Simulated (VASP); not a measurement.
Crystal: SnMo.

```xyz
2
Lattice="3.5960 0.0000 0.0000 -1.7980 3.1142 0.0000 0.0000 0.0000 4.5693" Properties=species:S:1:pos:R:3 pbc="T T T"
Sn    0.0000    0.0000    2.2846
Mo    0.0000    0.0000    0.0000
```

The cell was generated, and may not be a known phase.

* Program: VASP 6.6.1
* Task: relaxation of cell and atoms
* Functional: PBE
* Potentials or basis: VASP PAW PBE potentials, release 64 (Sn_d, Mo_sv)
* Cutoff: 500 eV
* k mesh: 6 × 6 × 4
* Occupations: gaussian, width 0.1 eV
* Spin: no spin polarisation

At the start: pressure 21.0 GPa; volume 25.58 Å³/atom.

**Question.** Where does the relaxation end?

**Answer.** Over 11 steps the energy falls by 1779.1 meV/atom and the volume is 21.22 Å³/atom (-17.1 %); space group P6/mmm (No. 191, to 0.1 Å) before and after.

The path:
```csv
step,energy change (eV),largest force (eV/Å),pressure (GPa),volume (Å³)
1,0.0000,0.0000,21.04,51.17
2,-1.0939,0.0000,-20.30,68.93
3,-2.1736,0.0000,-17.45,60.55
4,-2.3000,0.0000,-16.47,59.42
5,-2.1572,0.0000,-5.99,55.30
6,-2.3855,0.0000,-14.37,58.05
7,-2.3881,0.0000,-12.90,57.39
8,-3.5423,0.0000,-2.78,43.66
9,-3.5572,0.0000,-0.25,42.55
10,-3.5576,0.0000,0.47,42.27
11,-3.5583,0.0000,-0.07,42.44
```

Final structure:
```
Sn Mo
1.0
     2.96935    0.00000    0.00000
    -1.48468    2.57153    0.00000
     0.00000    0.00000    5.55760
Sn Mo
1 1
Direct
  0.00000 0.00000 0.50000
  0.00000 0.00000 0.00000
```

Caveat: the volume moved by over 15 % at a fixed basis, so the end points are rough.

The PBE cell relaxation behind this (2 atoms in its input) took 3.6 min of wall time on one MPI rank of Intel Xeon 8481C. Launch command: `mpirun -np 1 vasp_std > vasp.out`. The host was shared, so the time is rough.
